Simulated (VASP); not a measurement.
Write the native input for VASP 6.6.1 that does the following.

- Task: single point
- Functional: r2SCAN
- Potentials or basis: VASP PAW PBE potentials, release 64 (Ga_d, Sb)
- Cutoff: 550 eV
- k mesh: 10 × 10 × 10
- Occupations: gaussian, width 0.02 eV
- Spin: no spin polarisation
- Dipole correction: no
- Further INCAR settings: ALGO = Normal; EDIFF = 1e-06; NBANDS = 16

The system is GaSb.

```
Ga Sb
1.0
     0.00000    3.06658    3.06658
     3.06658    0.00000    3.06658
     3.06658    3.06658    0.00000
Ga Sb
1 1
Direct
  0.00000 0.00000 0.00000
  0.25000 0.25000 0.25000
```

These files were run (other wordings do the same):

POSCAR

```
GaSb
1.0
    0.0000000000      3.0665753447      3.0665753447
    3.0665753447      0.0000000000      3.0665753447
    3.0665753447      3.0665753447      0.0000000000
Ga Sb
1 1
Direct
    0.0000000000      0.0000000000      0.0000000000
    0.2500000000      0.2500000000      0.2500000000
```

INCAR.step1

```
PREC     = Accurate       # precision mode
ENCUT    = 550            # plane-wave cutoff, eV
ISMEAR   = 0              # smearing method
SIGMA    = 0.02           # smearing width, eV
LREAL    = F              # projectors in reciprocal space
LASPH    = T              # aspherical terms in the spheres
NELM     = 120            # most SCF steps
NBANDS   = 16             # bands
GGA      = PE             # functional
ALGO     = Normal         # electronic algorithm
EDIFF    = 1E-5           # SCF threshold, eV
LWAVE    = T              # write WAVECAR
LCHARG   = F              # write CHGCAR
GGA_COMPAT= F
```

INCAR.step2

```
PREC     = Accurate       # precision mode
ENCUT    = 550            # plane-wave cutoff, eV
EDIFF    = 1E-6           # SCF threshold, eV
ISMEAR   = 0              # smearing method
SIGMA    = 0.02           # smearing width, eV
LREAL    = F              # projectors in reciprocal space
LASPH    = T              # aspherical terms in the spheres
NELM     = 120            # most SCF steps
ALGO     = Normal         # electronic algorithm
ISIF     = 2              # what is computed and relaxed
LWAVE    = F              # write WAVECAR
LCHARG   = F              # write CHGCAR
METAGGA  = R2SCAN         # meta-GGA
LMIXTAU  = T            
NBANDS   = 16             # bands
ISTART   = 1            
GGA_COMPAT= F
```

KPOINTS

```
regular mesh
0
Gamma
  10 10 10
```

Potentials or basis: VASP PAW PBE potentials, release 64 (Ga_d, Sb).

Launch:

```console
$ cat potpaw_PBE.64/Ga_d/POTCAR potpaw_PBE.64/Sb/POTCAR > POTCAR
$ cp INCAR.step1 INCAR
$ mpirun -np 1 vasp_std > vasp.out
$ cp INCAR.step2 INCAR
$ mpirun -np 1 vasp_std > vasp.out
```

It gave:

```yaml
Pressure: 0.0 GPa
Band_gap_on_the_k_mesh: 0.39 eV
```

Caveat: semilocal functionals underestimate gaps, and a narrow one can read as zero; the PAW data sets were made with another functional, which shifts forces and pressure a little; spin-orbit coupling is left out, which moves the levels of the heavy elements.

Run time: 3.5 min on 1 thread of Intel Xeon 8481C, with other jobs on the host, peak memory 0.24 GiB.
